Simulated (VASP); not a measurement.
Set up this calculation in VASP 6.6.1, as the native input.

```
Task                   : single point
Functional             : PBE
Potentials or basis    : VASP PAW PBE potentials, release 64 (Zr_sv, N)
Cutoff                 : 600 eV
k mesh                 : 11 × 11 × 11
Occupations            : gaussian, width 0.1 eV
Spin                   : no spin polarisation
Dipole correction      : no
Further INCAR settings : ALGO = Normal; EDIFF = 1e-06; NBANDS = 16
```

The structure of ZrN lies in POSCAR:

```
ZrN
1.0
    0.0000000000      2.2369543003      2.2369543003
    2.2369543003      0.0000000000      2.2369543003
    2.2369543003      2.2369543003      0.0000000000
Zr N
1 1
Direct
    0.5000000000      0.5000000000      0.5000000000
    0.0000000000      0.0000000000      0.0000000000
```

The input as run:

INCAR

```
SYSTEM = ZrN
PREC = Accurate
ENCUT = 600
EDIFF = 1E-6
ISMEAR = 0
SIGMA = 0.1
LREAL = .FALSE.
LASPH = .TRUE.
NELM = 120
ALGO = Normal
ISIF = 2
LWAVE = .FALSE.
LCHARG = .FALSE.
GGA = PE
NBANDS = 16
GGA_COMPAT = .FALSE.
```

KPOINTS

```
regular mesh
0
G
  11 11 11
  0 0 0
```

Potentials or basis: VASP PAW PBE potentials, release 64 (Zr_sv, N).

The run is started by

```sh
$ cat potpaw_PBE.64/Zr_sv/POTCAR potpaw_PBE.64/N/POTCAR > POTCAR
$ mpirun -np 1 vasp_std > vasp.out
```

Results of the run:

```yaml
Pressure: 24.0 GPa
Band_gap_on_the_k_mesh: zero (an odd number of electrons rules out a gap without spin polarisation)
```

Caveat: the cell stands under pressure; an odd number of electrons without spin polarisation forces a metal; a magnetic or distorted state may lie lower.

Run time: 23 s on 1 thread of Intel(R) Xeon(R) Platinum 8259CL CPU @ 2.50GHz (Skylake/Cascade Lake), with other jobs on the host, peak memory 0.17 GiB.
